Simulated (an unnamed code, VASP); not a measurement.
Two plane-wave programs on Pb

```
Pb
1.0
     3.61785    0.00000    0.00000
    -1.80893    3.13315    0.00000
     0.00000    0.00000   28.36924
Pb
4
Direct
  0.00000 0.00000 0.24686
  0.66667 0.33333 0.34576
  0.33333 0.66667 0.44580
  0.00000 0.00000 0.54408
```

Alike in both runs: functional PBE; dispersion D3(BJ); k mesh 12 × 12 × 1; occupations methfessel-paxton of order 1, width 0.1 eV; no spin polarisation.

The unnamed code relaxed the structure, and its values are those at the end. VASP's run is a single point on that final structure, the one shown.

|  | VASP | unnamed code |
| --- | --- | --- |
| version | VASP 6.6.1 | unnamed code |
| potentials or method | VASP PAW PBE potentials, release 64 (Pb_d) | scalar-relativistic, plane waves, PAW |
| plane-wave cutoff (eV) | 400 | 420 |
| valence electrons in the cell | 56 | 56 |

VASP gave:

- gap on the k mesh at the Fermi level (eV): none
- rms of the force components (eV/Å): 0.003

Question: Which values does the unnamed code return?

Answer: gap on the k mesh at the Fermi level (eV): none; rms of the force components (eV/Å): 0.004.

A gap of «none» marks a metal or a gap that the smearing closes. The unnamed code's warnings: dispersion switch in reach, xc potential rough in thin density.

Neither program's run includes spin-orbit coupling.

How long it took:

- unnamed code: 24 s of wall time on 4 threads of an Arm Neoverse V1, started by `dft run input.yaml --threads 4 --pin off --max-ram 11264MiB --backend cpu --events-out ev --progress --plain --runs-dir out`.

Each run was timed once on a shared host, so it is rough. The unnamed code's time covers its whole relaxation, of 3 steps. The unnamed code was a development build. These times show the scale of the cost.
